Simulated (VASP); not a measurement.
# B5C2 (P4mm) in VASP: single point with PBE

Aim: the single point of B5C2 with PBE.

Everything below comes from runs of VASP 6.6.1. Logs are shortened: lines on timing, memory, paths and dates and some standing lists are left out, and cuts for length are marked.

## 1. The cell of the first run

Symmetry: P4mm, No. 99, tetragonal system. Conventional cell: a = 4.131 Å, b = 4.131 Å, c = 3.897 Å, α = 90.00°, β = 90.00°, γ = 90.00°. Within 2.3 Å of B (site symmetry m) lie 4 B at 1.66 to 1.75 Å and 3 C at 1.66 to 2.23 Å. Within 2.1 Å of B (site symmetry 4mm) lie 1 C at 1.55 Å and 4 B at 1.75 Å. C (site symmetry 4mm) has 5 B at 1.55 to 1.66 Å within 2.1 Å. C (site symmetry 4mm) has 8 B at 2.23 Å within 2.9 Å.

## 2. Single point, PBE

INCAR reads:

```
SYSTEM = B5C2
  PREC = Accurate
  ENCUT = 600
  EDIFF = 1E-6
  ISMEAR = 0
  SIGMA = 0.2
  LREAL = .FALSE.
  LASPH = .TRUE.
  NELM = 120
  ALGO = Normal
  ISIF = 2
  LWAVE = .FALSE.
  LCHARG = .FALSE.
  GGA = PE
  NBANDS = 20
  GGA_COMPAT = .FALSE.
```

KPOINTS reads:

```
Automatic mesh
0
G
  4 4 4
  0 0 0
```

POSCAR reads:

```
B5C2
1.0
    4.1308049196      0.0000000000      0.0000000000
    0.0000000000      4.1308049196      0.0000000000
    0.0000000000      0.0000000000      3.8967814333
B C
5 2
Direct
    0.2005098421      0.5000000000      0.5723079979
    0.5000000000      0.5000000000      0.2534143833
    0.5000000000      0.7994901579      0.5723079979
    0.7994901579      0.5000000000      0.5723079979
    0.5000000000      0.2005098421      0.5723079979
    0.5000000000      0.5000000000      0.8567348836
    0.0000000000      0.0000000000     -0.3993812586
```

Potentials or basis: VASP PAW PBE potentials, release 64 (B, C).

Launch:

```sh
cat potpaw_PBE.64/B/POTCAR potpaw_PBE.64/C/POTCAR > POTCAR
mpirun -np 1 vasp_std > vasp.out
```

OUTCAR:

```text
SYSTEM = B5C2
   PREC = Accurate
   ENCUT = 600
   EDIFF = 1E-6
   ISMEAR = 0
   LREAL = .FALSE.
   LASPH = .TRUE.
   NELM = 120
   ISIF = 2
   GGA = PE

 ion  position               nearest neighbor table
   1  0.201  0.500  0.572-   4 1.66   6 1.66   5 1.75   3 1.75   2 1.75
   2  0.500  0.500  0.253-   6 1.55   3 1.75   4 1.75   5 1.75   1 1.75
   3  0.500  0.799  0.572-   5 1.66   6 1.66   1 1.75   4 1.75   2 1.75
   4  0.799  0.500  0.572-   1 1.66   6 1.66   5 1.75   3 1.75   2 1.75
   5  0.500  0.201  0.572-   3 1.66   6 1.66   4 1.75   1 1.75   2 1.75
   6  0.500  0.500  0.857-   2 1.55   1 1.66   3 1.66   4 1.66   5 1.66
   7  0.000  0.000  0.601-

  LATTYP: Found a simple tetragonal cell.
 ALAT       =     4.1308049196
 C/A-ratio  =     0.9433467591

  Lattice vectors:

 A1 = (   4.1308049196,   0.0000000000,   0.0000000000)
 A2 = (   0.0000000000,   4.1308049196,   0.0000000000)
 A3 = (   0.0000000000,   0.0000000000,   3.8967814333)

Analysis of symmetry for initial positions (statically):
=====================================================================
 Subroutine PRICEL returns:
 Original cell was already a primitive cell.

 Routine SETGRP: Setting up the symmetry group for a
 simple tetragonal supercell.

 Subroutine GETGRP returns: Found  8 space group operations
 (whereof  8 operations were pure point group operations)
 out of a pool of 16 trial point group operations.

The static configuration has the point symmetry C_4v.

Analysis of symmetry for dynamics (positions and initial velocities):
=====================================================================
 Subroutine PRICEL returns:
 Original cell was already a primitive cell.

 Routine SETGRP: Setting up the symmetry group for a
 simple tetragonal supercell.

 Subroutine GETGRP returns: Found  8 space group operations
 (whereof  8 operations were pure point group operations)
 out of a pool of 16 trial point group operations.

The dynamic configuration has the point symmetry C_4v.

 Subroutine INISYM returns: Found  8 space group operations
 (whereof  8 operations are pure point group operations),
 and found     1 'primitive' translations

----------------------------------------------------------------------------------------

                                     Primitive cell

  volume of cell :      66.4929

  direct lattice vectors                    reciprocal lattice vectors
     4.130804920  0.000000000  0.000000000     0.242083570  0.000000000  0.000000000
     0.000000000  4.130804920  0.000000000     0.000000000  0.242083570  0.000000000
     0.000000000  0.000000000  3.896781433     0.000000000  0.000000000  0.256622040

  length of vectors
     4.130804920  4.130804920  3.896781433     0.242083570  0.242083570  0.256622040

  position of ions in fractional coordinates (direct lattice)
     0.200509842  0.500000000  0.572307998
     0.500000000  0.500000000  0.253414383
     0.500000000  0.799490158  0.572307998
     0.799490158  0.500000000  0.572307998
     0.500000000  0.200509842  0.572307998
     0.500000000  0.500000000  0.856734884
     0.000000000  0.000000000  0.600618741

  ion indices of the primitive-cell ions
   primitive index   ion index
                 1           1
                 2           2
                 3           3
                 4           4
                 5           5
                 6           6
                 7           7

----------------------------------------------------------------------------------------

 KPOINTS: Automatic mesh

Automatic generation of k-mesh.
 Grid dimensions read from file:
 generate k-points for:    4    4    4

 Generating k-lattice:

  Cartesian coordinates                     Fractional coordinates (reciprocal lattice)
     0.060520892  0.000000000  0.000000000     0.250000000  0.000000000  0.000000000
     0.000000000  0.060520892  0.000000000     0.000000000  0.250000000  0.000000000
     0.000000000  0.000000000  0.064155510     0.000000000  0.000000000  0.250000000

  Length of vectors
     0.060520892  0.060520892  0.064155510

  Shift w.r.t. Gamma in fractional coordinates (k-lattice)
     0.000000000  0.000000000  0.000000000

 Subroutine IBZKPT returns following result:
 ===========================================

 Found     18 irreducible k-points:

 Following reciprocal coordinates:
            Coordinates               Weight
  0.000000  0.000000  0.000000      1.000000
  0.250000  0.000000  0.000000      4.000000
  0.500000  0.000000  0.000000      2.000000
  0.250000  0.250000  0.000000      4.000000
  0.500000  0.250000  0.000000      4.000000
  0.500000  0.500000  0.000000      1.000000
[... 10 lines left out ...]
  0.500000  0.250000  0.500000      4.000000
  0.500000  0.500000  0.500000      1.000000
   k-points           NKPTS =     18   k-points in BZ     NKDIM =     18   number of bands    NBANDS=     20
   number of dos      NEDOS =    301   number of ions     NIONS =      7
   total plane-waves  NPLWV =  41472
   dimension x,y,z NGX =    36 NGY =   36 NGZ =   32
   dimension x,y,z NGXF=    72 NGYF=   72 NGZF=   64
   ions per type =               5   2
   NGX,Y,Z   is equivalent  to a cutoff of  14.49, 14.49, 13.65 a.u.
   NGXF,Y,Z  is equivalent  to a cutoff of  28.98, 28.98, 27.30 a.u.
 SYSTEM =  B5C2
   PREC   = accura    normal or accurate (medium, high low for compatibility)
   ISTART =      0    job   : 0-new  1-cont  2-samecut
   ICHARG =      2    charge: 1-file 2-atom 10-const
   ISPIN  =      1    spin polarized calculation?
   LNONCOLLINEAR =      F non collinear calculations
   LSORBIT =      F    spin-orbit coupling
   LASPH  =      T    aspherical Exc in radial PAW
   ENCUT  =  600.0 eV  44.10 Ry    6.64 a.u.   8.25  8.25  7.78*2*pi/ulx,y,z
   NELM   =    120;   NELMIN=  2; NELMDL= -5     # of ELM steps
   EDIFF  = 0.1E-05   stopping-criterion for ELM
   LREAL  =      F    real-space projection
   EDIFFG = 0.1E-04   stopping-criterion for IOM
   NSW    =      0    number of steps for IOM
   IBRION =     -1    ionic relax: 0-MD 1-quasi-New 2-CG
   NFREE  =      0    steps in history (QN), initial steepest desc. (CG)
   ISIF   =      2    stress and relaxation
   ISYM   =      2    0-nonsym 1-usesym 2-fastsym
   POTIM  = 0.5000    time-step for ionic-motion
   TEBEG  =    0.0;   TEEND  =   0.0 temperature during run
   PSTRESS=    0.0 pullay stress
   NELECT =      23.0000    total number of electrons
   NUPDOWN=      -1.0000    fix difference up-down
   EMIN   =  10.00;   EMAX   =-10.00  energy-range for DOS
   EFERMI =   0.00;   METHOD = LEGACY
   ISMEAR =     0;   SIGMA  =   0.20  broadening in eV -4-tet -1-fermi 0-gaus
   EFERMI_NEDOS =   21; number of points for ismear=-14 and -15
   IALGO  =     38    algorithm
   IMIX   =      4    mixing-type and parameters
     AMIX     =   0.40;   BMIX     =  1.00
     AMIX_MAG =   1.60;   BMIX_MAG =  1.00
  volume/ion in A,a.u.               =       9.50        64.10
  Fermi-wavevector in a.u.,A,eV,Ry     =   1.149191  2.171657 17.968405  1.320640
  Thomas-Fermi vector in A             =   2.285862
   LORBIT       =      0    0 simple, 1 ext, 2 COOP (PROOUT), +10 PAW based schemes
   GGA     = PE    functional components
   LHFCALC =     F    Hartree Fock is set to
   AEXX    =    0.0000 exact exchange contribution
   IVDW    =     0    specifies the selected vdW correction
   LEPSILON=     F    determine dielectric tensor
   LRPA    =     F    only Hartree local field effects (RPA)
 non-spin polarized calculation
 Gauss-broadening in eV      SIGMA  =   0.20
  energy-cutoff  :      600.00
  volume of cell :       66.49
 maximum number of plane-waves:      2264
 NGX is ok and might be reduce to    36

 number of electron      23.0000000 magnetization

 Free energy of the ion-electron system (eV)
  ---------------------------------------------------
  ext. energy  EPLUGINS =         0.00000000
  ---------------------------------------------------
  free energy    TOTEN  =       -44.80234978 eV

  energy without entropy =      -44.74982892  energy(sigma->0) =      -44.77608935

 E-fermi :   3.1947     XC(G=0): -10.0420

 val. band max:        3.1445948616   @ k =   0.0000   0.0000   0.0000
 cond. band min:       3.2333602525   @ k =   0.2500   0.2500   0.2500
 fundamental gap:      0.0887653908
 Fermi energy:         3.1947064965

 k-point     1 :       0.0000    0.0000    0.0000
  band No.  band energies     occupation
      1     -13.3216      2.00000
      2      -7.5970      2.00000
      3      -4.9852      2.00000
      4      -4.9040      2.00000
      5      -4.9040      2.00000
      6      -3.4452      2.00000
[... 12 lines left out ...]
     19      11.8260      0.00000
     20      13.6591      0.00000

 k-point     2 :       0.2500    0.0000    0.0000
  band No.  band energies     occupation
      1     -13.1621      2.00000
      2      -8.3238      2.00000
      3      -4.9997      2.00000
      4      -4.5430      2.00000
      5      -4.5408      2.00000
      6      -3.2452      2.00000
[... 12 lines left out ...]
     19      12.1078      0.00000
     20      12.4918      0.00000

 k-point     3 :       0.5000    0.0000    0.0000
  band No.  band energies     occupation
      1     -12.9751      2.00000
      2      -8.9537      2.00000
      3      -4.8424      2.00000
      4      -4.1605      2.00000
      5      -3.9277      2.00000
      6      -2.7352      2.00000
[... 12 lines left out ...]
     19      12.0426      0.00000
     20      12.6529      0.00000

 k-point     4 :       0.2500    0.2500    0.0000
  band No.  band energies     occupation
      1     -13.0274      2.00000
      2      -8.3388      2.00000
      3      -6.0843      2.00000
      4      -4.8337      2.00000
      5      -3.7028      2.00000
      6      -3.1636      2.00000
[... 12 lines left out ...]
     19      12.3546      0.00000
     20      12.3708      0.00000

 k-point     5 :       0.5000    0.2500    0.0000
  band No.  band energies     occupation
      1     -12.8748      2.00000
      2      -8.5429      2.00000
      3      -5.9891      2.00000
      4      -5.0714      2.00000
      5      -4.7337      2.00000
      6      -2.9451      2.00000
[... 12 lines left out ...]
     19      11.5617      0.00000
     20      12.6753      0.00000

 k-point     6 :       0.5000    0.5000    0.0000
  band No.  band energies     occupation
      1     -12.7656      2.00000
      2      -7.6460      2.00000
      3      -6.7639      2.00000
      4      -6.7639      2.00000
      5      -4.6528      2.00000
      6      -2.6879      2.00000
[... 12 lines left out ...]
     19      11.7612      0.00000
     20      12.3195      0.00000

 k-point     7 :       0.0000    0.0000    0.2500
  band No.  band energies     occupation
      1     -13.1584      2.00000
      2      -7.6845      2.00000
      3      -6.4907      2.00000
      4      -4.6704      2.00000
      5      -4.6704      2.00000
      6      -2.1319      2.00000
[... 12 lines left out ...]
     19      12.9901      0.00000
     20      14.5513      0.00000
[... 139 lines left out ...]
 k-point    14 :       0.2500    0.0000    0.5000
  band No.  band energies     occupation
      1     -12.8213      2.00000
      2      -8.2299      2.00000
      3      -7.3587      2.00000
      4      -4.1885      2.00000
      5      -3.9905      2.00000
      6      -1.5134      2.00000
[... 12 lines left out ...]
     19      12.4767      0.00000
     20      13.3657      0.00000

 k-point    15 :       0.5000    0.0000    0.5000
  band No.  band energies     occupation
      1     -12.6477      2.00000
      2      -8.6760      2.00000
      3      -7.3505      2.00000
      4      -3.7608      2.00000
      5      -3.2260      2.00000
      6      -2.3372      2.00000
[... 12 lines left out ...]
     19      11.8047      0.00000
     20      12.4099      0.00000

 k-point    16 :       0.2500    0.2500    0.5000
  band No.  band energies     occupation
      1     -12.6971      2.00000
      2      -8.1914      2.00000
      3      -7.2665      2.00000
      4      -5.6131      2.00000
      5      -3.2422      2.00000
      6      -2.1048      2.00000
[... 12 lines left out ...]
     19      12.1912      0.00000
     20      13.0037      0.00000

 k-point    17 :       0.5000    0.2500    0.5000
  band No.  band energies     occupation
      1     -12.5578      2.00000
      2      -8.2828      2.00000
      3      -7.2093      2.00000
      4      -5.5035      2.00000
      5      -4.7095      2.00000
      6      -1.8110      2.00000
[... 12 lines left out ...]
     19      11.8017      0.00000
     20      12.9054      0.00000

 k-point    18 :       0.5000    0.5000    0.5000
  band No.  band energies     occupation
      1     -12.4608      2.00000
      2      -7.5023      2.00000
      3      -7.0355      2.00000
      4      -6.2928      2.00000
      5      -6.2928      2.00000
      6      -1.5663      2.00000
[... 12 lines left out ...]
     19      11.8566      0.00000
     20      11.9923      0.00000

------------------------ aborting loop because EDIFF is reached ----------------------------------------

  FORCE on cell =-STRESS in cart. coord.  units (eV):
  Direction    XX          YY          ZZ          XY          YZ          ZX
  --------------------------------------------------------------------------------------
  -------------------------------------------------------------------------------------
  Total        0.2355713      0.2355713      0.0035637      0.0000000      0.0000000      0.0000000
  in kB        5.6761985      5.6761985      0.0858696      0.0000000      0.0000000      0.0000000
  external PRESSURE =       3.8127556 kB  Pullay stress =       0.0000000 kB

 VOLUME and BASIS-vectors are now :
 -----------------------------------------------------------------------------
  energy-cutoff  :      600.00
  volume of cell :       66.49
      direct lattice vectors                 reciprocal lattice vectors
     4.130804920  0.000000000  0.000000000     0.242083570  0.000000000  0.000000000
     0.000000000  4.130804920  0.000000000     0.000000000  0.242083570  0.000000000
     0.000000000  0.000000000  3.896781433     0.000000000  0.000000000  0.256622040

 POSITION                                       TOTAL-FORCE (eV/Angst)
 -----------------------------------------------------------------------------------
      0.82827      2.06540      2.23016         0.003667      0.000000     -0.000396
      2.06540      2.06540      0.98750         0.000000      0.000000     -0.038548
      2.06540      3.30254      2.23016         0.000000     -0.003667     -0.000396
      3.30254      2.06540      2.23016        -0.003667      0.000000     -0.000396
      2.06540      0.82827      2.23016         0.000000      0.003667     -0.000396
      2.06540      2.06540      3.33851         0.000000      0.000000      0.040571
      0.00000      0.00000      2.34048        -0.000000      0.000000     -0.000439
 -----------------------------------------------------------------------------------
    total drift:                               -0.000000      0.000000      0.000127

  FREE ENERGIE OF THE ION-ELECTRON SYSTEM (eV)
  ---------------------------------------------------
  free  energy   TOTEN  =       -44.8023497761 eV

  energy  without entropy=      -44.7498289177  energy(sigma->0) =      -44.77608935
```

Wall time 41 s (1 thread of AMD EPYC (Zen 3), shared host); peak memory 0.16 GiB.

What came out:

- Free energy: -44.8023 eV
- Pressure: 0.4 GPa
- Largest force: 0.041 eV/Å
- Band gap on the k mesh: zero (an odd number of electrons rules out a gap without spin polarisation)

Forces on the atoms (eV/Å):
```
B    0.004  0.000  0.000
B    0.000  0.000 -0.039
B    0.000 -0.004  0.000
B   -0.004  0.000  0.000
B    0.000  0.004  0.000
C    0.000  0.000  0.041
C    0.000  0.000  0.000
```

Stress tensor (GPa, compression positive):
```
0.57 0.00 0.00
0.00 0.57 0.00
0.00 0.00 0.01
```

Levels at points of the mesh, in eV from the Fermi level:
```
           k point  band 7  band 8  band 9  band 10  band 11  band 12  band 13  band 14  band 15  band 16
(0.00, 0.00, 0.00)   -5.43   -2.39   -1.72    -1.72    -0.61    -0.05    -0.05     0.19     3.54     5.95
(0.50, 0.00, 0.00)   -5.90   -5.23   -3.19    -2.24    -0.29     1.10     2.30     3.45     4.81     4.91
(0.50, 0.50, 0.00)   -3.37   -3.37   -1.84    -1.84    -0.15     0.81     1.81     1.81     5.27     5.27
(0.00, 0.00, 0.50)   -3.27   -3.12   -3.12    -2.33    -0.50    -0.50    -0.49    -0.43     2.13     6.42
(0.50, 0.00, 0.50)   -5.12   -4.87   -2.76    -2.50    -2.28     0.17     2.29     3.49     4.99     6.50
(0.50, 0.50, 0.50)   -4.76   -2.18   -2.18    -2.15    -1.15     0.85     2.34     2.34     5.70     7.10
```

Caveat: the k points lie up to 0.40 Å⁻¹ apart, too coarse for converged energies and pressures of a metal; an odd number of electrons without spin polarisation forces a metal; a magnetic or distorted state may lie lower.

The gap in the log of VASP goes by the Fermi energy; the results here count the filled bands.